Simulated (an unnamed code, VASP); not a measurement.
## One calculation of AlGa2N2, two programs

The input INCAR:

```
SYSTEM = AlGa2N2
ALGO = Normal
EDIFF = 1E-6
EDIFFG = -0.04
ENCUT = 600
GGA = PE
IBRION = 2
ISIF = 3
ISMEAR = 0
LASPH = .True.
LCHARG = .False.
LREAL = .False.
LWAVE = .False.
NELM = 100
NSW = 90
PREC = Accurate
SIGMA = 0.1
```

File KPOINTS:

```
k-points
0
Gamma
  6 6 6
  0 0 0
```

The input POSCAR:

```
AlGa2N2
1.0
    0.0000000000      2.4218115400      5.8149899900
    2.4098770900      0.0000000000      5.8149899900
    2.4098770900      2.4218115400      0.0000000000
Al Ga N
1 2 2
Direct
    0.5000000000      0.5000000000      0.5000000000
    0.2500000000      0.2500000000      0.2500000000
    0.7500000000      0.7500000000      0.7500000000
    0.1428000000      0.1428000000      0.8572000000
    0.8572000000      0.8572000000      0.1428000000
```

Input for the unnamed code:

```yaml
crystal:
  lattice:
    - [0.0, 2.42181154, 5.81498999]
    - [2.40987709, 0.0, 5.81498999]
    - [2.40987709, 2.42181154, 0.0]
  atoms:
    - { symbol: Al, position: [0.5, 0.5, 0.5] }
    - { symbol: Ga, position: [0.25, 0.25, 0.25] }
    - { symbol: Ga, position: [0.75, 0.75, 0.75] }
    - { symbol: "N", position: [0.1428, 0.1428, 0.8572] }
    - { symbol: "N", position: [0.8572, 0.8572, 0.1428] }
basis:
  ecutwfc: 420
kpoints:
  mp_grid: { grid: [6, 6, 6] }
hamiltonian:
  xc: pbe
scf:
  occupations: { method: gaussian, width: 0.1 }
  lower_state_search: "off"
output:
  forces: true
  stress: true
  eigenvalues: true
relax:
  adjacent_minimum: "off"
  f_tol: 0.04
  max_steps: 70
  cell: { stress_tol: 0.4 }
```

Change from the starting cell: species swapped into the KCu2Se2 type (Fmmm, No. 69).

Alike in both runs: task relaxation of cell and atoms; functional PBE; k mesh 6 × 6 × 6; occupations gaussian, width 0.1 eV; no spin polarisation.

```csv
,VASP,unnamed code
version,VASP 6.6.1,unnamed code
potentials or method,"VASP PAW PBE potentials, release 64 (Al, Ga_d, N), cutoff 600 eV","scalar-relativistic, plane waves, PAW"
valence electrons in the cell,39,39
```

VASP gave:

| Quantity | Value |
| --- | --- |
| gap on the k mesh at the Fermi level, each at its own relaxed structure (eV) | none |
| relaxed volume (Å³/atom) | 15.82 |
| relaxed cell length with the largest relative difference (Å) | 5.503 |

Problem. Which values does the unnamed code return?

Solution. gap on the k mesh at the Fermi level, each at its own relaxed structure (eV): none; relaxed volume (Å³/atom): 15.75; relaxed cell length with the largest relative difference (Å): 5.466.

A gap of «none» marks a metal or a gap that the smearing closes.

Noted on VASP's run: the volume moved by over 15 %.

How long it took:

- unnamed code: 7.1 min of wall time on 1 thread of an Intel Xeon at 2.5 GHz (Skylake/Cascade Lake), started by `dft run input.yaml --threads 1 --pin off --max-ram 2560MiB --backend cpu --events-out ev --progress --plain --runs-dir out`.

Each run was timed once on a host shared with other jobs, which can slow it. The unnamed code's time covers its whole relaxation, of 28 steps. The unnamed code was a development build. These times show the scale of the cost.
